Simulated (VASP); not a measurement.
Here is a VASP 6.6.1 calculation.

File INCAR:

```
SYSTEM = Al
PREC = Accurate
ENCUT = 520
EDIFF = 1E-8
ISMEAR = -1
SIGMA = 0.08
LREAL = .False.
LASPH = .True.
NELM = 100
ALGO = Normal
ISIF = 2
LWAVE = .False.
LCHARG = .False.
GGA = PE
LEFG = .True.
NBANDS = 10
```

The input KPOINTS:

```
Automatic mesh
0
Gamma
  9 9 9
  0 0 0
```

POSCAR

```
Al
1.0
    0.0000000000      3.0631333879      3.0631333879
    3.0631333879      0.0000000000      3.0631333879
    3.0631333879      3.0631333879      0.0000000000
Al
2
Direct
    0.0000000000      0.0000000000      0.0000000000
    0.2500000000      0.2500000000      0.2500000000
```

Potentials or basis: VASP PAW PBE potentials, release 64 (Al).

Launch:

```console
$ cat potpaw_PBE.64/Al/POTCAR > POTCAR
$ mpirun -np 1 vasp_std > vasp.out
```

Estimate the band gap on the k mesh.

zero (band 3 reaches 4.57 eV, above the bottom of band 4 at 1.61 eV).

What does it give for the pressure?

-1.4 GPa.

Caveat: without QUAD_EFG the Cq values of the log hold for a quadrupole moment of 1 mb, not for the nuclei.

The VASP run behind this (2 atoms in its input) took 31 s (wall time) on one MPI rank of AMD EPYC 7R13. The host was shared with other jobs, which can slow a run.
